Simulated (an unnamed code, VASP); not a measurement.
Al2Si: VASP beside the unnamed code

```
CELL_PARAMETERS angstrom
3.19492 0.00000 0.00000
0.00000 3.19492 0.00000
0.00000 0.00000 5.43815
ATOMIC_POSITIONS crystal
Al 0.50000 0.50000 0.26274
Al 0.50000 0.50000 0.73726
Si 0.00000 0.00000 0.00000
```

Change from the starting cell: species swapped into the Ga2Cu type (P4/mmm, No. 123).

Alike in both runs: functional PBE; k mesh 6 × 6 × 4; occupations gaussian, width 0.1 eV; no spin polarisation.

The unnamed code relaxed the structure, and its values are those at the end. VASP's run is a single point on that final structure, the one shown.

|  | VASP | unnamed code |
| --- | --- | --- |
| version | VASP 6.6.1 | unnamed code |
| potentials or method | VASP PAW PBE potentials, release 64 (Al, Si) | scalar-relativistic, plane waves, PAW |
| plane-wave cutoff (eV) | 500 | 420 |
| valence electrons in the cell | 10 | 10 |

|  | VASP | unnamed code | unnamed code less VASP |
| --- | --- | --- | --- |
| gap on the k mesh at the Fermi level (eV) | none | none | - |
| pressure (GPa) | 0.0 | 0.0 | +0.04 |

A gap of «none» marks a metal or a gap that the smearing closes. The functional is the same, so the differences come from potentials, cutoffs and numerics.

Time and hardware:

- unnamed code: 15 s of wall time on 1 thread of an Arm Neoverse V1, started by `dft run input.yaml --threads 1 --pin off --max-ram 2560MiB --backend cpu --events-out ev --progress --plain --runs-dir out`.

Each run was timed once on a host shared with other jobs, which can slow it. The unnamed code's time covers its whole relaxation, of 14 steps. The unnamed code was a development build.
